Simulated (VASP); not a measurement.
A run of VASP 6.6.1 is set up as follows.

File INCAR:

```
PREC = Accurate
ENCUT = 600
EDIFF = 1E-6
ISMEAR = 0
SIGMA = 0.2
LREAL = False
LASPH = True
NELM = 120
ALGO = Normal
ISIF = 2
LWAVE = False
LCHARG = False
GGA = PE
NBANDS = 39
GGA_COMPAT = False
```

The input KPOINTS:

```
regular mesh
0
Gamma
  6 6 2
```

The input POSCAR:

```
Sr2AlO
1.0
    3.8610998259     -0.0028429272     -0.0030608735
   -1.9325588863      3.3106105649      0.0092622825
   -0.0158680538      0.0406515171     16.1472121595
Sr Al O
4 2 2
Direct
    0.6666455987      0.3312062162      0.8825940835
    0.3333232867      0.6686187668      0.1173932437
    0.6691060299      0.3426770089      0.2998767387
    0.3309662751      0.6574039251      0.7001106306
    0.3326612228      0.6655340967      0.4515534651
    0.6674099747      0.3346207614      0.5484459563
    0.0004191170      0.0004859450      0.8028201227
   -0.0005315051     -0.0005467199      0.1972057595
```

Potentials or basis: VASP PAW PBE potentials, release 64 (Sr_sv, Al, O).

Command:

```sh
$ cat potpaw_PBE.64/Sr_sv/POTCAR potpaw_PBE.64/Al/POTCAR potpaw_PBE.64/O/POTCAR > POTCAR
$ mpirun -np 1 vasp_std > vasp.out
```

(1) What does it give for the largest force?

(2) What does it give for the pressure?

(3) What does it give for the band gap on the k mesh?

Answers

(1) 0.031 eV/Å.

(2) 0.1 GPa.

(3) zero (band 29 reaches 4.24 eV, above the bottom of band 30 at 3.42 eV).

Run time: the PBE single point behind this (8 atoms in its input) took 7.2 min (wall time) on one MPI rank of Intel Xeon Platinum 8559C (Emerald Rapids). The host was shared with other jobs.
